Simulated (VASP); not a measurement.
# SiO (P6_3/mmc) in VASP: notebook

SiO is run at these levels: PBE; tasks: single point, relaxation of cell and atoms.

Everything below comes from runs of VASP 6.6.1. Logs are shortened: lines on timing, memory, paths and dates and some standing lists are left out, and cuts for length are marked.

**1. The cell of the first run**

The structure is hexagonal, space group P6_3/mmc (No. 194). Conventional cell: a = 2.964 Å, b = 2.964 Å, c = 7.885 Å, α = 90.00°, β = 90.00°, γ = 120.00°. Si (site symmetry -6m2) has 3 O at 1.71 Å within 2.3 Å. Within 2.3 Å of O (site symmetry -6m2) lie 3 Si at 1.71 Å.

**2. Single point, PBE**

File INCAR:

```
SYSTEM = SiO
PREC = Accurate
ENCUT = 520
EDIFF = 1E-6
ISMEAR = 0
SIGMA = 0.1
LREAL = .FALSE.
LASPH = .TRUE.
NELM = 80
ALGO = Normal
ISIF = 2
LWAVE = .FALSE.
LCHARG = .FALSE.
GGA = PE
NBANDS = 18
```

File KPOINTS:

```
Automatic mesh
0
G
  6 6 2
  0 0 0
```

File POSCAR:

```
SiO
1.0
    2.9641466119      0.0000000000      0.0000000000
   -1.4820733060      2.5670262664      0.0000000000
    0.0000000000      0.0000000000      7.8853190196
Si O
2 2
Direct
    0.3333333333      0.6666666667      0.2500000000
    0.6666666667      0.3333333333      0.7500000000
    0.3333333333      0.6666666667      0.7500000000
    0.6666666667      0.3333333333      0.2500000000
```

Potentials or basis: VASP PAW PBE potentials, release 64 (Si, O).

Command:

```
$ cat potpaw_PBE.64/Si/POTCAR potpaw_PBE.64/O/POTCAR > POTCAR
$ mpirun -np 1 vasp_std > vasp.out
```

OUTCAR:

```text
SYSTEM = SiO
   PREC = Accurate
   ENCUT = 520
   EDIFF = 1E-6
   ISMEAR = 0
   LREAL = .FALSE.
   LASPH = .TRUE.
   NELM = 80
   ISIF = 2
   GGA = PE

 ion  position               nearest neighbor table
   1  0.333  0.667  0.250-   4 1.71   4 1.71   4 1.71
   2  0.667  0.333  0.750-   3 1.71   3 1.71   3 1.71
   3  0.333  0.667  0.750-   2 1.71   2 1.71   2 1.71
   4  0.667  0.333  0.250-   1 1.71   1 1.71   1 1.71

  LATTYP: Found a hexagonal cell.
 ALAT       =     2.9641466119
 C/A-ratio  =     2.6602324554

  Lattice vectors:

 A1 = (   2.9641466119,   0.0000000000,   0.0000000000)
 A2 = (  -1.4820733060,   2.5670262664,   0.0000000000)
 A3 = (   0.0000000000,   0.0000000000,   7.8853190196)

Analysis of symmetry for initial positions (statically):
=====================================================================
 Subroutine PRICEL returns:
 Original cell was already a primitive cell.

 Routine SETGRP: Setting up the symmetry group for a
 hexagonal supercell.

 Subroutine GETGRP returns: Found 24 space group operations
 (whereof 12 operations were pure point group operations)
 out of a pool of 24 trial point group operations.

The static configuration has the point symmetry D_3d.
 The point group associated with its full space group is D_6h.

Analysis of symmetry for dynamics (positions and initial velocities):
=====================================================================
 Subroutine PRICEL returns:
 Original cell was already a primitive cell.

 Routine SETGRP: Setting up the symmetry group for a
 hexagonal supercell.

 Subroutine GETGRP returns: Found 24 space group operations
 (whereof 12 operations were pure point group operations)
 out of a pool of 24 trial point group operations.

The dynamic configuration has the point symmetry D_3d.
 The point group associated with its full space group is D_6h.

 Subroutine INISYM returns: Found 24 space group operations
 (whereof 12 operations are pure point group operations),
 and found     1 'primitive' translations

----------------------------------------------------------------------------------------

                                     Primitive cell

  volume of cell :      59.9997

  direct lattice vectors                    reciprocal lattice vectors
     2.964146612  0.000000000  0.000000000     0.337365229  0.194777906  0.000000000
    -1.482073306  2.567026266  0.000000000     0.000000000  0.389555811  0.000000000
     0.000000000  0.000000000  7.885319020     0.000000000  0.000000000  0.126817951
[... 79 lines left out ...]
   EDIFFG = 0.1E-04   stopping-criterion for IOM
   NSW    =      0    number of steps for IOM
   IBRION =     -1    ionic relax: 0-MD 1-quasi-New 2-CG
   NFREE  =      0    steps in history (QN), initial steepest desc. (CG)
   ISIF   =      2    stress and relaxation
   ISYM   =      2    0-nonsym 1-usesym 2-fastsym
   POTIM  = 0.5000    time-step for ionic-motion
   TEBEG  =    0.0;   TEEND  =   0.0 temperature during run
   PSTRESS=    0.0 pullay stress
   NELECT =      20.0000    total number of electrons
   NUPDOWN=      -1.0000    fix difference up-down
   EMIN   =  10.00;   EMAX   =-10.00  energy-range for DOS
   EFERMI =   0.00;   METHOD = LEGACY
   ISMEAR =     0;   SIGMA  =   0.10  broadening in eV -4-tet -1-fermi 0-gaus
   EFERMI_NEDOS =   21; number of points for ismear=-14 and -15
   IALGO  =     38    algorithm
   IMIX   =      4    mixing-type and parameters
     AMIX     =   0.40;   BMIX     =  1.00
     AMIX_MAG =   1.60;   BMIX_MAG =  1.00
  volume/ion in A,a.u.               =      15.00       101.22
  Fermi-wavevector in a.u.,A,eV,Ry     =   1.135102  2.145033 17.530531  1.288458
  Thomas-Fermi vector in A             =   2.271807
   LORBIT       =      0    0 simple, 1 ext, 2 COOP (PROOUT), +10 PAW based schemes
   GGA     = PE    functional components
   LHFCALC =     F    Hartree Fock is set to
   AEXX    =    0.0000 exact exchange contribution
   IVDW    =     0    specifies the selected vdW correction
   LEPSILON=     F    determine dielectric tensor
   LRPA    =     F    only Hartree local field effects (RPA)
 non-spin polarized calculation
 Gauss-broadening in eV      SIGMA  =   0.10
  energy-cutoff  :      520.00
  volume of cell :       60.00
 maximum number of plane-waves:      1649
 NGX is ok and might be reduce to    24

 number of electron      20.0000001 magnetization

 Free energy of the ion-electron system (eV)
  ---------------------------------------------------
  ext. energy  EPLUGINS =         0.00000000
  ---------------------------------------------------
  free energy    TOTEN  =       -19.73699043 eV

  energy without entropy =      -19.71783983  energy(sigma->0) =      -19.72741513

 E-fermi :   6.2316     XC(G=0):  -9.4312

 val. band max:        6.1827673955   @ k =   0.3333   0.1667   0.0000
 cond. band min:       6.2541462899   @ k =   0.1667   0.1667   0.0000
 fundamental gap:      0.0713788944
 Fermi energy:         6.2316430389

 k-point     1 :       0.0000    0.0000    0.0000
  band No.  band energies     occupation
      1     -18.7576      2.00000
      2     -18.7257      2.00000
      3      -3.3260      2.00000
      4      -3.2445      2.00000
      5      -3.2445      2.00000
      6      -3.2374      2.00000
[... 271 lines left out ...]
      5      -5.8211      2.00000
      6      -5.8211      2.00000
[... 10 lines left out ...]
     17      13.2200      0.00000
     18      13.2200      0.00000

------------------------ aborting loop because EDIFF is reached ----------------------------------------

  FORCE on cell =-STRESS in cart. coord.  units (eV):
  Direction    XX          YY          ZZ          XY          YZ          ZX
  --------------------------------------------------------------------------------------
  -------------------------------------------------------------------------------------
  Total       18.2124275     18.2124275     -2.2499086     -0.0000000      0.0000000     -0.0000000
  in kB      486.3278672    486.3278672    -60.0794847     -0.0000000      0.0000000     -0.0000000
  external PRESSURE =     304.1920832 kB  Pullay stress =       0.0000000 kB

 VOLUME and BASIS-vectors are now :
 -----------------------------------------------------------------------------
  energy-cutoff  :      520.00
  volume of cell :       60.00
      direct lattice vectors                 reciprocal lattice vectors
     2.964146612  0.000000000  0.000000000     0.337365229  0.194777906  0.000000000
    -1.482073306  2.567026266  0.000000000     0.000000000  0.389555811  0.000000000
     0.000000000  0.000000000  7.885319020     0.000000000  0.000000000  0.126817951

 POSITION                                       TOTAL-FORCE (eV/Angst)
 -----------------------------------------------------------------------------------
     -0.00000      1.71135      1.97133         0.000000     -0.000000      0.000000
      1.48207      0.85568      5.91399        -0.000000      0.000000      0.000000
     -0.00000      1.71135      5.91399        -0.000000      0.000000      0.000000
      1.48207      0.85568      1.97133         0.000000      0.000000      0.000000
 -----------------------------------------------------------------------------------
    total drift:                               -0.000000      0.000000     -0.000000

  FREE ENERGIE OF THE ION-ELECTRON SYSTEM (eV)
  ---------------------------------------------------
  free  energy   TOTEN  =       -19.7369904338 eV

  energy  without entropy=      -19.7178398308  energy(sigma->0) =      -19.72741513
```

Run time: 7.5 s. Hardware: 1 thread of Intel Xeon 6975P-C (Granite Rapids), shared host; peak memory 0.17 GiB.

What came out:

```yaml
Free_energy: -19.7370 eV
Pressure: 30.4 GPa
Band_gap_on_the_k_mesh: zero (bands 10 and 11 overlap by 0.58 eV)
```

Stress tensor (GPa, compression positive):
```
48.63  0.00  0.00
 0.00 48.63  0.00
 0.00  0.00 -6.01
```

Caveat: the k points lie up to 0.41 Å⁻¹ apart, too coarse for converged energies and pressures of a metal.

**3. Single point, PBE**

This run uses another cell than the first one, of 17.31 Å³/atom.

File INCAR:

```
SYSTEM = SiO
PREC     = Accurate       ! precision mode
ENCUT    = 520            ! plane-wave cutoff, eV
EDIFF    = 1E-6           ! SCF threshold, eV
ISMEAR   = 0              ! smearing method
SIGMA    = 0.1            ! smearing width, eV
LREAL    = .False.        ! projectors in reciprocal space
LASPH    = .True.         ! aspherical terms in the spheres
NELM     = 80             ! most SCF steps
ALGO     = Normal         ! electronic algorithm
ISIF     = 2              ! what is computed and relaxed
LWAVE    = .False.        ! write WAVECAR
LCHARG   = .False.        ! write CHGCAR
GGA      = PE             ! functional
NBANDS   = 18             ! bands
```

File KPOINTS:

```
Automatic mesh
0
Gamma
  6 6 2
  0 0 0
```

File POSCAR:

```
SiO
1.0
    3.4310848335      0.0000000000      0.0000000000
   -1.7155424168      2.9714066283      0.0000000000
    0.0000000000      0.0000000000      6.7933270880
Si O
2 2
Direct
    0.3333333333      0.6666666667      0.2500000000
    0.6666666667      0.3333333333      0.7500000000
    0.3333333333      0.6666666667      0.7500000000
    0.6666666667      0.3333333333      0.2500000000
```

Potentials or basis: VASP PAW PBE potentials, release 64 (Si, O).

Command:

```
$ cat potpaw_PBE.64/Si/POTCAR potpaw_PBE.64/O/POTCAR > POTCAR
$ mpirun -np 1 vasp_std > vasp.out
```

OUTCAR:

```text
SYSTEM = SiO
   PREC = Accurate
   ENCUT = 520
   EDIFF = 1E-6
   ISMEAR = 0
   LREAL = .False.
   LASPH = .True.
   NELM = 80
   ISIF = 2
   GGA = PE

 ion  position               nearest neighbor table
   1  0.333  0.667  0.250-   4 1.98   4 1.98   4 1.98
   2  0.667  0.333  0.750-   3 1.98   3 1.98   3 1.98
   3  0.333  0.667  0.750-   2 1.98   2 1.98   2 1.98
   4  0.667  0.333  0.250-   1 1.98   1 1.98   1 1.98

  LATTYP: Found a hexagonal cell.
 ALAT       =     3.4310848335
 C/A-ratio  =     1.9799356232

  Lattice vectors:
[... 479 lines left out ...]
  Direction    XX          YY          ZZ          XY          YZ          ZX
  --------------------------------------------------------------------------------------
  -------------------------------------------------------------------------------------
  Total        0.0790686      0.0790686     -0.0824035     -0.0000000      0.0000000      0.0000000
  in kB        1.8291054      1.8291054     -1.9062524     -0.0000000      0.0000000      0.0000000
  external PRESSURE =       0.5839861 kB  Pullay stress =       0.0000000 kB

 VOLUME and BASIS-vectors are now :
 -----------------------------------------------------------------------------
  energy-cutoff  :      520.00
  volume of cell :       69.26
      direct lattice vectors                 reciprocal lattice vectors
     3.431084833  0.000000000  0.000000000     0.291453009  0.168270473  0.000000000
    -1.715542417  2.971406628  0.000000000     0.000000000  0.336540947  0.000000000
     0.000000000  0.000000000  6.793327088     0.000000000  0.000000000  0.147203276

 POSITION                                       TOTAL-FORCE (eV/Angst)
 -----------------------------------------------------------------------------------
     -0.00000      1.98094      1.69833         0.000000      0.000000      0.000000
      1.71554      0.99047      5.09500        -0.000000      0.000000      0.000000
     -0.00000      1.98094      5.09500        -0.000000      0.000000      0.000000
      1.71554      0.99047      1.69833         0.000000     -0.000000      0.000000
 -----------------------------------------------------------------------------------
    total drift:                               -0.000000      0.000000     -0.000000

  FREE ENERGIE OF THE ION-ELECTRON SYSTEM (eV)
  ---------------------------------------------------
  free  energy   TOTEN  =       -22.0961838153 eV

  energy  without entropy=      -22.0879266101  energy(sigma->0) =      -22.09205521
```

OSZICAR:

```text
N       E                     dE             d eps       ncg     rms          rms(c)
DAV:   1     0.786007167666E+02    0.78601E+02   -0.94593E+03   504   0.976E+02
DAV:   2    -0.184192177026E+02   -0.97020E+02   -0.92334E+02   652   0.193E+02
DAV:   3    -0.252970723532E+02   -0.68779E+01   -0.68175E+01   616   0.531E+01
DAV:   4    -0.253571612884E+02   -0.60089E-01   -0.60065E-01   578   0.547E+00
DAV:   5    -0.253576697972E+02   -0.50851E-03   -0.50848E-03   606   0.520E-01    0.113E+01
DAV:   6    -0.224795854486E+02    0.28781E+01   -0.16798E+01   524   0.288E+01    0.684E+00
DAV:   7    -0.221245549053E+02    0.35503E+00   -0.17721E+00   520   0.895E+00    0.219E+00
DAV:   8    -0.220982083382E+02    0.26347E-01   -0.14302E-01   524   0.277E+00    0.583E-01
DAV:   9    -0.220956698230E+02    0.25385E-02   -0.53198E-03   572   0.569E-01    0.269E-01
DAV:  10    -0.220961997084E+02   -0.52989E-03   -0.20710E-03   526   0.345E-01    0.870E-02
DAV:  11    -0.220961723925E+02    0.27316E-04   -0.74607E-04   570   0.176E-01    0.345E-02
DAV:  12    -0.220961807130E+02   -0.83205E-05   -0.95523E-05   528   0.641E-02    0.127E-02
DAV:  13    -0.220961838118E+02   -0.30989E-05   -0.11539E-05   526   0.201E-02    0.157E-03
DAV:  14    -0.220961838153E+02   -0.34290E-08   -0.39875E-07   442   0.372E-03
   1 F= -.22096184E+02 E0= -.22092055E+02  d E =-.825721E-02
```

Wall time 12 s (1 thread of Intel Xeon 6975P-C (Granite Rapids), shared host); peak memory 0.19 GiB.

Results:

```
Free energy            : -22.0962 eV
Pressure               : 0.1 GPa
Band gap on the k mesh : 0.13 eV (least direct gap 0.21 eV)
```

Stress tensor (GPa, compression positive):
```
 0.18  0.00  0.00
 0.00  0.18  0.00
 0.00  0.00 -0.19
```

Levels at points of the mesh, in eV from the valence-band top:
```tsv
k point	band 6	band 7	band 8	band 9	band 10	band 11	band 12	band 13	band 14	band 15
(0.00, 0.00, 0.00)	-6.24	-6.24	-5.79	-5.06	-4.49	0.88	3.03	3.75	3.75	3.96
(0.50, 0.00, 0.00)	-6.86	-5.43	-4.77	-1.91	-1.34	0.18	0.49	1.74	3.32	6.21
(0.00, 0.00, 0.50)	-6.28	-6.28	-6.28	-4.56	-4.56	1.35	1.35	3.84	3.84	3.84
(0.50, 0.00, 0.50)	-6.94	-5.03	-5.03	-1.65	-1.65	0.13	0.13	2.54	2.54	6.57
```

Caveat: the k points lie up to 0.46 Å⁻¹ apart. A k mesh can miss the band edges.

**4. Relaxation of cell and atoms, PBE**

File INCAR:

```
SYSTEM = SiO
PREC     = Accurate       ! precision mode
ENCUT    = 600            ! plane-wave cutoff, eV
EDIFF    = 1E-6           ! SCF threshold, eV
ISMEAR   = 0              ! smearing method
SIGMA    = 0.1            ! smearing width, eV
LREAL    = .False.        ! projectors in reciprocal space
LASPH    = .True.         ! aspherical terms in the spheres
NELM     = 80             ! most SCF steps
ALGO     = Normal         ! electronic algorithm
ISIF     = 3              ! what is computed and relaxed
LWAVE    = .False.        ! write WAVECAR
LCHARG   = .False.        ! write CHGCAR
GGA      = PE             ! functional
IBRION   = 2              ! ionic algorithm
NSW      = 90             ! ionic steps
EDIFFG   = -0.04          ! ionic threshold
```

KPOINTS is that of step 3.

File POSCAR:

```
SiO
1.0
    2.9641466119      0.0000000000      0.0000000000
   -1.4820733060      2.5670262664      0.0000000000
    0.0000000000      0.0000000000      7.8853190196
Si O
2 2
Direct
    0.3333333333      0.6666666667      0.2500000000
    0.6666666667      0.3333333333      0.7500000000
    0.3333333333      0.6666666667      0.7500000000
    0.6666666667      0.3333333333      0.2500000000
```

Command:

```
$ cat potpaw_PBE.64/Si/POTCAR potpaw_PBE.64/O/POTCAR > POTCAR
$ mpirun -np 1 vasp_std > vasp.out
```

Wall time 59 s (1 thread of Intel Xeon 6975P-C (Granite Rapids), shared host); peak memory 0.18 GiB.

The run converged. Its results:

| Property | Result |
| --- | --- |
| Free energy | -22.0862 eV |
| Relaxed volume | 16.55 Å³/atom |
| Relaxed cell | a = 3.434 Å, b = 3.434 Å, c = 6.481 Å, α = 90.00°, β = 90.00°, γ = 120.00° |
| Space group after relaxing (to 0.1 Å) | P6_3/mmc (No. 194) |
| Energy gained by relaxing | 585.3 meV/atom |
| Ionic steps | 15 |
| Pressure after relaxing | 0.3 GPa |
| Band gap on the k mesh | 0.19 eV (least direct gap 0.29 eV) |

Step by step:
```csv
step,energy change (eV),largest force (eV/Å),pressure (GPa),volume (Å³)
1,0.0000,0.0000,30.28,60.00
2,-2.0061,0.0000,-7.27,86.69
3,-2.3092,0.0000,0.42,77.36
4,-2.3115,0.0000,-0.24,78.07
5,-2.3126,0.0000,-0.20,77.76
6,-2.3158,0.0000,-0.10,76.85
7,-2.3215,0.0000,0.12,75.02
8,-2.3298,0.0000,0.77,71.40
9,-2.3149,0.0000,2.98,64.24
10,-2.3312,0.0000,1.07,70.13
11,-2.3318,0.0000,1.03,70.04
12,-2.3334,0.0000,0.99,69.79
13,-2.3363,0.0000,0.87,69.29
14,-2.3404,0.0000,0.69,68.28
15,-2.3412,0.0000,0.35,66.20
```

Final structure:
```xyz
4
Lattice="3.4344 0.0000 0.0000 -1.7172 2.9743 0.0000 0.0000 0.0000 6.4807" Properties=species:S:1:pos:R:3 pbc="T T T"
Si    0.0000    1.9829    1.6202
Si    1.7172    0.9914    4.8605
O     0.0000    1.9829    4.8605
O     1.7172    0.9914    1.6202
```

Levels at points of the mesh, in eV from the valence-band top:
| k point | band 7 | band 8 | band 9 | band 10 | band 11 | band 12 | band 13 | band 14 |
| --- | --- | --- | --- | --- | --- | --- | --- | --- |
| (0.00, 0.00, 0.00) | -6.20 | -5.85 | -4.86 | -4.37 | 1.09 | 3.25 | 3.71 | 3.71 |
| (0.50, 0.00, 0.00) | -5.57 | -4.77 | -1.92 | -1.32 | 0.30 | 0.71 | 1.71 | 3.46 |
| (0.00, 0.00, 0.50) | -6.27 | -6.27 | -4.36 | -4.36 | 1.47 | 1.47 | 3.84 | 3.84 |
| (0.50, 0.00, 0.50) | -5.06 | -5.06 | -1.63 | -1.63 | 0.19 | 0.19 | 2.60 | 2.60 |

Caveat: a cell axis changed by over 15 % at a fixed basis, so the end point is rough. A k mesh can miss the band edges.

**5. Overview**

| task | cell | cutoff (eV) | gap on the mesh (eV) | pressure (GPa) |
| --- | --- | --- | --- | --- |
| single point | a = 2.964, b = 2.964, c = 7.885 Å, angles 90.0, 90.0, 120.0°, 4 atoms | 520 | none | 30.4 |
| single point | a = 3.431, b = 3.431, c = 6.793 Å, angles 90.0, 90.0, 120.0°, 4 atoms | 520 | 0.13 | 0.1 |
| relaxation of cell and atoms | relaxed from a = 2.964, b = 2.964, c = 7.885 Å, angles 90.0, 90.0, 120.0°, 4 atoms | 600 | 0.19 | 0.3 |

Alike in all rows: level PBE; potentials or basis VASP PAW PBE potentials, release 64 (Si, O); no spin polarisation; k mesh 6 × 6 × 2; smearing gaussian 0.1 eV.

Caveats: some runs use coarse meshes; a cell axis changed by over 15 % at a fixed basis, so the end point is rough (at least some runs).

Total energies depend on the potentials used, so only differences within one code and one set of settings carry meaning.

The gap in the log of VASP goes by the Fermi energy; the results here count the filled bands.